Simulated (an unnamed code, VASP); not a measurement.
## One calculation of HfTeSe5, two programs

```xyz
7
Lattice="5.6678 0.0000 0.0000 -2.8339 4.9085 0.0000 0.0000 0.0000 5.7933" Properties=species:S:1:pos:R:3 pbc="T T T"
Hf    0.0000    0.0000    0.0000
Te    0.0000    0.0000    2.8967
Se    0.0000    3.2723    0.0000
Se    2.8339    1.6362    0.0000
Se    2.8356    0.0000    2.8967
Se   -1.4178    2.4557    2.8967
Se    1.4161    2.4528    2.8967
```

Alike in both runs: functional PBE; k mesh 2 × 2 × 3; occupations gaussian, width 0.15 eV; no spin polarisation.

The unnamed code relaxed the structure, and its values are those at the end. VASP's run is a single point on that final structure, the one shown.

|  | VASP | unnamed code |
| --- | --- | --- |
| version | VASP 6.6.1 | unnamed code |
| potentials or method | VASP PAW PBE potentials, release 64 (Hf_pv, Te, Se) | scalar-relativistic, plane waves, PAW |
| plane-wave cutoff (eV) | 500 | 420 |
| valence electrons in the cell | 46 | 122 |

```csv
,VASP,unnamed code,unnamed code less VASP
gap on the k mesh at the Fermi level (eV),none,none,-
pressure (GPa),-0.3,-0.2,+0.12
rms of the force components (eV/Å),0.004,0.004,0.0000
```

A gap of «none» marks a metal or a gap that the smearing closes. VASP's potentials hold 46 valence electrons a cell and the unnamed code's 122, so a difference there can come from the potentials and not from the codes.

The k mesh is coarse, so the values compare programs but aren't converged. Spin-orbit coupling is off throughout.

Cost of the runs:

- unnamed code: 64 s of wall time on 1 thread of an Intel Xeon Platinum 8259CL (Skylake/Cascade Lake), started by `dft run input.yaml --threads 1 --pin off --max-ram 2560MiB --backend cpu --events-out ev --progress --plain --runs-dir out`.

Each run was timed once on a host shared with other jobs, which can slow it. The unnamed code's time covers its whole relaxation, of 10 steps. The unnamed code was a development build.
